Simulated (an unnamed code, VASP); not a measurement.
## One calculation of Pb, two programs

```
Pb
1.0
    -2.15060    2.15060    1.67747
     2.15060   -2.15060    1.67747
     2.15060    2.15060   -1.67747
Pb
1
Direct
  0.00000 0.00000 0.00000
```

Alike in both runs: task single point; functional PBEsol; k mesh 18 × 18 × 18; occupations gaussian, width 0.15 eV; no spin polarisation.

|  | VASP | unnamed code |
| --- | --- | --- |
| version | VASP 6.6.1 | unnamed code |
| potentials or method | VASP PAW PBE potentials, release 64 (Pb_d) | scalar-relativistic, plane waves, PAW |
| plane-wave cutoff (eV) | 520 | 420 |
| valence electrons in the cell | 14 | 14 |

|  | VASP | unnamed code | unnamed code less VASP |
| --- | --- | --- | --- |
| gap on the k mesh at the Fermi level (eV) | none | none | - |
| pressure (GPa) | -1.0 | -0.9 | +0.06 |
| traceless stress, the component that is largest in VASP (GPa) | 1.45 | 1.46 | +0.004 |

VASP's potentials were made for PBE, not for PBEsol. A gap of «none» marks a metal or a gap that the smearing closes.

Spin-orbit coupling is off throughout.
